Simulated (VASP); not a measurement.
The system is Co.

```xyz
2
Lattice="2.4874 0.0000 0.0000 -1.2437 2.1541 0.0000 0.0000 0.0000 4.0633" Properties=species:S:1:pos:R:3 pbc="T T T"
Co    0.0000    1.4361    3.0074
Co    1.2437    0.7180    1.0559
```

Base run:

* Program: VASP 6.6.1
* Functional: PBEsol
* Potentials or basis: VASP PAW PBE potentials, release 64 (Co_sv)
* Cutoff: 690 eV
* k mesh: 12 × 12 × 7
* Occupations: fermi-dirac, width 0.05 eV
* Spin: collinear spin, ferromagnetic start
* Starting moments: [3.5, 3.5] μB

Its results: pressure -10.5 GPa; net moment 3.26 μB per cell; site moments Co +1.69 μB; largest force 0.439 eV/Å.

**Question.** The run is repeated on the same cell with these changes: functional from PBEsol to PBE. What comes out?

**Answer.** Pressure -0.6 GPa; net moment 3.27 μB per cell; site moments Co +1.71 μB; largest force 0.490 eV/Å.

PBE binds less tightly than PBEsol, so the same cell stands under more pressure.

Caveats: the cell stands under tension (at least some runs); the PAW data sets were made with another functional, which shifts forces and pressure a little (at least some runs).

Wall time of the runs with 2 atoms in the input: PBE single point, 3.3 min on one MPI rank of Intel Xeon 6975P-C (Granite Rapids); PBEsol single point, 4.4 min on one MPI rank of AMD EPYC 7R13 (Zen 3). Launch command: `mpirun -np 1 vasp_std > vasp.out`. Each time covers all that its run computed. The hosts were shared with other jobs, which can slow a run.
